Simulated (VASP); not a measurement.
# KF (Fm-3m) in VASP: G0W0 quasiparticle levels with PBE

Aim: the G0W0 quasiparticle levels of KF with PBE.

All numbers are computed with VASP 6.6.1; they aren't measurements. Logs are shortened: lines on timing, memory, paths and dates and some standing lists are left out, and cuts for length are marked.

### 1 The cell of the first run

The structure is cubic, space group Fm-3m (No. 225). Conventional cell: a = 5.318 Å, b = 5.318 Å, c = 5.318 Å, α = 90.00°, β = 90.00°, γ = 90.00°. K (site symmetry m-3m) has 6 F at 2.66 Å within 3.5 Å. F (site symmetry m-3m) has 6 K at 2.66 Å within 3.5 Å.

### 2 G0W0 quasiparticle levels, PBE

POSCAR

```
KF
1.0
    0.0000000000      2.6589612452      2.6589612452
    2.6589612452      0.0000000000      2.6589612452
    2.6589612452      2.6589612452      0.0000000000
K F
1 1
Direct
    0.0000000000      0.0000000000      0.0000000000
    0.5000000000      0.5000000000      0.5000000000
```

INCAR.step1

```
PREC = Accurate
ENCUT = 500
EDIFF = 1E-8
ISMEAR = 0
SIGMA = 0.01
LREAL = F
LASPH = T
NELM = 80
ALGO = Normal
LWAVE = T
LCHARG = F
GGA = PE
```

INCAR.step2

```
PREC = Accurate
ENCUT = 500
EDIFF = 1E-8
ISMEAR = 0
SIGMA = 0.01
LREAL = F
LASPH = T
NELM = 1
ALGO = Exact
LWAVE = T
LCHARG = F
GGA = PE
NBANDS = 69
LOPTICS = T
ISTART = 1
```

INCAR.step3

```
PREC = Accurate
ENCUT = 500
EDIFF = 1E-8
ISMEAR = 0
SIGMA = 0.01
LREAL = F
LASPH = T
ALGO = EVGW0
LWAVE = F
LCHARG = F
GGA = PE
NELMGW = 1
NBANDS = 69
ENCUTGW = 80.0
NOMEGA = 96
PRECFOCK = Fast
ISTART = 1
NBANDSGW = 16
OMEGAMAX = 20
```

KPOINTS

```
regular mesh
0
Gamma
  8 8 8
```

Potentials or basis: VASP PAW PBE potentials, release 64 (K_sv_GW, F_GW).

Command:

```
> cat potpaw_PBE.64/K_sv_GW/POTCAR potpaw_PBE.64/F_GW/POTCAR > POTCAR
> cp INCAR.step1 INCAR
> mpirun -np 1 vasp_std > vasp.out
> cp INCAR.step2 INCAR
> mpirun -np 1 vasp_std > vasp.out
> cp INCAR.step3 INCAR
> mpirun -np 1 vasp_std > vasp.out
```

OUTCAR:

```text
PREC = Accurate
   ENCUT = 500
   EDIFF = 1E-8
   ISMEAR = 0
   LREAL = F
   LASPH = T
   GGA = PE
   NELMGW = 1
   ENCUTGW = 80.0
   PRECFOCK = Fast
   ISTART = 1

 ion  position               nearest neighbor table
   1  0.000  0.000  0.000-   2 2.66   2 2.66   2 2.66   2 2.66   2 2.66   2 2.66
   2  0.500  0.500  0.500-   1 2.66   1 2.66   1 2.66   1 2.66   1 2.66   1 2.66

  LATTYP: Found a face centered cubic cell.
 ALAT       =     5.3179224904

  Lattice vectors:

 A1 = (   0.0000000000,   2.6589612452,   2.6589612452)
 A2 = (   2.6589612452,   0.0000000000,   2.6589612452)
 A3 = (   2.6589612452,   2.6589612452,   0.0000000000)

Analysis of symmetry for initial positions (statically):
=====================================================================
 Subroutine PRICEL returns:
 Original cell was already a primitive cell.

 Routine SETGRP: Setting up the symmetry group for a
 face centered cubic supercell.

 Subroutine GETGRP returns: Found 48 space group operations
 (whereof 48 operations were pure point group operations)
 out of a pool of 48 trial point group operations.

The static configuration has the point symmetry O_h .

Analysis of symmetry for dynamics (positions and initial velocities):
=====================================================================
 Subroutine PRICEL returns:
 Original cell was already a primitive cell.

 Routine SETGRP: Setting up the symmetry group for a
 face centered cubic supercell.

 Subroutine GETGRP returns: Found 48 space group operations
 (whereof 48 operations were pure point group operations)
 out of a pool of 48 trial point group operations.

The dynamic configuration has the point symmetry O_h .

 Subroutine INISYM returns: Found 48 space group operations
 (whereof 48 operations are pure point group operations),
 and found     1 'primitive' translations

----------------------------------------------------------------------------------------

                                     Primitive cell

  volume of cell :      37.5981

  direct lattice vectors                    reciprocal lattice vectors
     0.000000000  2.658961245  2.658961245    -0.188043357  0.188043357  0.188043357
[... 48 lines left out ...]
  0.125000  0.125000  0.000000      6.000000
[... 16 lines left out ...]
  0.500000  0.250000  0.125000     48.000000
 -0.375000  0.250000  0.125000     24.000000
 [... further k-points ...]
   k-points           NKPTS =     29   k-points in BZ     NKDIM =    512   number of bands    NBANDS=     69
   number of dos      NEDOS =    301   number of ions     NIONS =      2
   total plane-waves  NPLWV =  21952
   dimension x,y,z NGX =    28 NGY =   28 NGZ =   28
   dimension x,y,z NGXF=    56 NGYF=   56 NGZF=   56
   ions per type =               1   1
   NGX,Y,Z   is equivalent  to a cutoff of  12.38, 12.38, 12.38 a.u.
   NGXF,Y,Z  is equivalent  to a cutoff of  24.76, 24.76, 24.76 a.u.
 SYSTEM =  unknown system
   PREC   = accura    normal or accurate (medium, high low for compatibility)
   ISTART =      1    job   : 0-new  1-cont  2-samecut
   ICHARG =      0    charge: 1-file 2-atom 10-const
   ISPIN  =      1    spin polarized calculation?
   LNONCOLLINEAR =      F non collinear calculations
   LSORBIT =      F    spin-orbit coupling
   LASPH  =      T    aspherical Exc in radial PAW
   ENCUT  =  500.0 eV  36.75 Ry    6.06 a.u.   6.86  6.86  6.86*2*pi/ulx,y,z
   NELM   =     60;   NELMIN=  2; NELMDL=  0     # of ELM steps
   EDIFF  = 0.1E-07   stopping-criterion for ELM
   LREAL  =      F    real-space projection
   EDIFFG = 0.1E-06   stopping-criterion for IOM
   NSW    =      0    number of steps for IOM
   IBRION =     -1    ionic relax: 0-MD 1-quasi-New 2-CG
   NFREE  =      0    steps in history (QN), initial steepest desc. (CG)
   ISIF   =      0    stress and relaxation
   ISYM   =      3    0-nonsym 1-usesym 2-fastsym
   POTIM  = 0.5000    time-step for ionic-motion
   TEBEG  =    0.0;   TEEND  =   0.0 temperature during run
   PSTRESS=    0.0 pullay stress
   NELECT =      16.0000    total number of electrons
   NUPDOWN=      -1.0000    fix difference up-down
   EMIN   =  10.00;   EMAX   =-10.00  energy-range for DOS
   EFERMI =   0.00;   METHOD = LEGACY
   ISMEAR =     0;   SIGMA  =   0.01  broadening in eV -4-tet -1-fermi 0-gaus
   EFERMI_NEDOS =   21; number of points for ismear=-14 and -15
   IALGO  =     38    algorithm
   IMIX   =      4    mixing-type and parameters
     AMIX     =   0.40;   BMIX     =  1.00
     AMIX_MAG =   1.60;   BMIX_MAG =  1.00
  volume/ion in A,a.u.               =      18.80       126.86
  Fermi-wavevector in a.u.,A,eV,Ry     =   1.231382  2.326975 20.630538  1.516302
  Thomas-Fermi vector in A             =   2.366194
   LORBIT       =      0    0 simple, 1 ext, 2 COOP (PROOUT), +10 PAW based schemes
   GGA     = PE    functional components
   LHFCALC =     T    Hartree Fock is set to
   PRECFOCK=fast      Normal, Fast or Accurate (Low or Medium for compatibility)
   ENCUT4O =  -1.0   cutoff for four orbital integrals eV
   NKREDX  =     1    reduce k-point grid by
   NKREDY  =     1    reduce k-point grid by
   NKREDZ  =     1    reduce k-point grid by
   AEXX    =    1.0000 exact exchange contribution
   HFSCREEN=    0.0000 screening length (either q_TF or 0.3 A-1)
   HFSCREENC=   0.0000 screening length for correlation (either q_TF or 0.3 A-1)
   ENCUTFOCK=  -1.0 apply spherical cutoff to Coloumb kernel
   IVDW    =     0    specifies the selected vdW correction
   LEPSILON=     F    determine dielectric tensor
   LRPA    =     F    only Hartree local field effects (RPA)
   LRPAFORCE           =     F    calculate RPA forces
   ENCUTGW             =  80.0    cutoff for response function in eV
   ENCUTGWSOFT         =  64.0    soft cutoff for Coulomb kernel in GW response function in eV
   ENCUTLF             =  -1.0    cutoff for local field effects
   NELMGW              =     1    number of iterations in solving QP/BSE equation
   NELMHF              =     1    number of iterations in the inner HF iteration
   NKREDLFX            =     1    NKREDLFY  =   1   NKREDLFZ  =   1
 non-spin polarized calculation
 Gauss-broadening in eV      SIGMA  =   0.01
  energy-cutoff  :      500.00
  volume of cell :       37.60
 maximum number of plane-waves:       982
  NGX = 16; NGY = 16; NGZ = 16
   NGX = 13   NGY = 13   NGZ = 13
 maximum number of plane-waves:        70
 NGX is ok and might be reduce to    14

 QP shifts <psi_nk| G(iteration)W_0 |psi_nk>: iteration 1
 for sc-GW calculations column KS-energies equals QP-energies in previous step
 and V_xc(KS)=  KS-energies - (<T + V_ion + V_H > + <T+V_H+V_ion>^1  + <V_x>^1)

 k-point   1 :       0.0000    0.0000    0.0000
  band No.  KS-energies  QP-energies   sigma(KS)   V_xc(KS)     V^pw_x(r,r')   Z            occupation Imag(sigma)

      1     -26.4460     -28.8025     -22.0840     -18.4221     -30.7047       0.6435       2.0000       0.3975
      2     -19.0226     -23.2428     -28.7950     -23.0026     -37.0206       0.7286       2.0000       0.5981
      3      -9.6851     -12.9863     -21.9748     -18.0588     -24.9162       0.8430       2.0000       0.0564
      4      -9.6851     -12.9863     -21.9748     -18.0588     -24.9162       0.8430       2.0000       0.0564
      5      -9.6851     -12.9863     -21.9748     -18.0588     -24.9162       0.8430       2.0000       0.0564
      6      -0.3681      -2.7479     -24.7796     -21.7650     -29.5235       0.7894       2.0000       0.0555
[... 456 lines left out ...]
      3     -10.0180     -13.3712     -21.6145     -17.6231     -24.5795       0.8401       2.0000       0.0669
      4      -9.9110     -13.2419     -21.6744     -17.7092     -24.6342       0.8400       2.0000       0.0674
      5      -9.7600     -13.0863     -21.8905     -17.9514     -24.8070       0.8444       2.0000       0.0522
      6      -0.9448      -3.4489     -23.3660     -20.1879     -27.8959       0.7879       2.0000       0.0592
[... 8 lines left out ...]
     15      14.9887      17.4826      -8.2961     -11.2299      -4.8756       0.8501       0.0000      -0.0712
     16      17.5182      20.2253      -8.2244     -11.3945      -4.6681       0.8540       0.0000      -0.1240

 [... further k-points ...]
```

OUTCAR.step1:

```text
PREC = Accurate
   ENCUT = 500
   EDIFF = 1E-8
   ISMEAR = 0
   LREAL = F
   LASPH = T
[... 579 lines left out ...]
 -----------------------------------------------------------------------------------
      0.00000      0.00000      0.00000        -0.000000     -0.000000      0.000000
      2.65896      2.65896      2.65896         0.000000      0.000000      0.000000
 -----------------------------------------------------------------------------------
    total drift:                                0.000000      0.000000      0.000000

  FREE ENERGIE OF THE ION-ELECTRON SYSTEM (eV)
  ---------------------------------------------------
  free  energy   TOTEN  =       -10.7682699735 eV

  energy  without entropy=      -10.7682699735  energy(sigma->0) =      -10.76826997
```

OUTCAR.step2:

```text
PREC = Accurate
   ENCUT = 500
   EDIFF = 1E-8
   ISMEAR = 0
   LREAL = F
[... 1108 lines left out ...]
     0.00000     2.10436     2.10436     2.10436    -0.00000    -0.00000    -0.00000
     1.25707     2.11442     2.11442     2.11442    -0.00000    -0.00000    -0.00000
     2.51413     2.14703     2.14703     2.14703    -0.00000    -0.00000    -0.00000
     3.77120     2.21035     2.21035     2.21035    -0.00000    -0.00000    -0.00000
     5.02826     2.32941     2.32941     2.32941    -0.00000    -0.00000    -0.00000
     6.28533     2.61952     2.61952     2.61952    -0.00000    -0.00000    -0.00000
[... 92 lines left out ...]
   123.19239     0.96740     0.96740     0.96740     0.00000    -0.00000     0.00000
   124.44945     0.96814     0.96814     0.96814     0.00000    -0.00000     0.00000
```

Run time: 24 min. Hardware: 1 thread of Intel Xeon 6975P-C (Granite Rapids), shared host; peak memory 1.1 GiB.

Results:

```
Quasiparticle gap                                   : 9.68 eV
Least direct quasiparticle gap                      : 9.68 eV
Band gap of the starting levels on the mesh         : 6.26 eV
Least direct gap of the starting levels on the mesh : 6.26 eV
```

Caveat: bands, screening cutoff and mesh are small and nothing is extrapolated, so the quasiparticle values aren't converged.
